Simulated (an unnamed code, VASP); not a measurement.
**Co2Ru3 in VASP and in the unnamed code**

The input INCAR:

```
SYSTEM = Co2Ru3
ALGO = Normal
EDIFF = 1E-7
EDIFFG = -0.04
ENCUT = 600
GGA = PE
IBRION = 2
ISIF = 3
ISMEAR = 0
ISPIN = 2
LASPH = .True.
LCHARG = .False.
LMAXMIX = 4
LORBIT = 11
LREAL = .False.
LWAVE = .False.
MAGMOM = 3 3 3 3 0 0 0 0 0 0
NELM = 150
NSW = 90
PREC = Accurate
SIGMA = 0.1
```

The input KPOINTS:

```
k-points
0
Gamma
  6 6 1
  0 0 0
```

The input POSCAR:

```
Co2Ru3
1.0
    2.6131299500      0.0000000000      0.0000000000
   -1.3065649800      2.2630369200      0.0000000000
    0.0000000000      0.0000000000     20.6428757100
Co Ru
4 6
Direct
    0.6666666700      0.3333333300      0.8000000000
    0.6666666700      0.3333333300      0.2000000000
    0.6666666700      0.3333333300      0.4000000000
    0.6666666700      0.3333333300      0.6000000000
    0.3333333300      0.6666666700      0.7000000000
    0.3333333300      0.6666666700      0.9000000000
    0.3333333300      0.6666666700      0.1000000000
    0.3333333300      0.6666666700      0.3000000000
    0.3333333300      0.6666666700      0.5000000000
    0.6666666700      0.3333333300      0.0000000000
```

Input for the unnamed code:

```yaml
crystal:
  lattice:
    - [2.61312995, 0.0, 0.0]
    - [-1.30656498, 2.26303692, 0.0]
    - [0.0, 0.0, 20.64287571]
  atoms:
    - { symbol: Co, position: [0.66666667, 0.33333333, 0.8], spin: 3.0 }
    - { symbol: Co, position: [0.66666667, 0.33333333, 0.2], spin: 3.0 }
    - { symbol: Co, position: [0.66666667, 0.33333333, 0.4], spin: 3.0 }
    - { symbol: Co, position: [0.66666667, 0.33333333, 0.6], spin: 3.0 }
    - { symbol: Ru, position: [0.33333333, 0.66666667, 0.7] }
    - { symbol: Ru, position: [0.33333333, 0.66666667, 0.9] }
    - { symbol: Ru, position: [0.33333333, 0.66666667, 0.1] }
    - { symbol: Ru, position: [0.33333333, 0.66666667, 0.3] }
    - { symbol: Ru, position: [0.33333333, 0.66666667, 0.5] }
    - { symbol: Ru, position: [0.66666667, 0.33333333, 0.0] }
basis:
  ecutwfc: 420
kpoints:
  mp_grid: { grid: [6, 6, 1] }
hamiltonian:
  xc: pbe
scf:
  occupations: { method: gaussian, width: 0.1 }
  lower_state_search: "off"
output:
  forces: true
  stress: true
  eigenvalues: true
  populations: true
magnetization:
  spin_polarized: true
relax:
  adjacent_minimum: "off"
  f_tol: 0.04
  max_steps: 70
  cell: { stress_tol: 0.4 }
```

Alike in both runs: task relaxation of cell and atoms; functional PBE; k mesh 6 × 6 × 1; occupations gaussian, width 0.1 eV; collinear spin.

```csv
,VASP,unnamed code
version,VASP 6.6.1,unnamed code
potentials or method,"VASP PAW PBE potentials, release 64 (Co, Ru_pv)","scalar-relativistic, plane waves, PAW"
plane-wave cutoff (eV),600,420
valence electrons in the cell,120,164
```

VASP gave:

| Quantity | Value |
| --- | --- |
| gap on the k mesh at the Fermi level, each at its own relaxed structure (eV) | none |
| net moment per atom (μB) | 0.52 |
| size of the moment on the site where the two differ most (μB) | 1.34 |
| relaxed volume (Å³/atom) | 12.72 |
| relaxed length of the cell vector where the two differ most in proportion (Å) | 20.674 |

Problem. Which values does the unnamed code return?

Solution. gap on the k mesh at the Fermi level, each at its own relaxed structure (eV): none; net moment per atom (μB): 0.52; size of the moment on the site where the two differ most (μB): 1.38; relaxed volume (Å³/atom): 12.74; relaxed length of the cell vector where the two differ most in proportion (Å): 20.700.

Site moments also hang on the region over which each program counts them. A gap of «none» marks a metal or a gap that the smearing closes. VASP's potentials hold 120 valence electrons a cell and the unnamed code's 164, so a difference there can come from the potentials and not from the codes.

The k mesh is coarse, so the values compare programs but aren't converged.

Time and hardware:

- unnamed code: 68 s of wall time on 4 threads of an Intel Xeon at 2.5 GHz (Skylake/Cascade Lake), started by `dft run input.yaml --threads 4 --pin off --max-ram 8192MiB --backend cpu --events-out ev --progress --plain --runs-dir out`.

Each time is that of a single run on a shared host, so it is rough. The unnamed code's time covers its whole relaxation, of 5 steps. The unnamed code was a development build. These times show the scale of the cost.
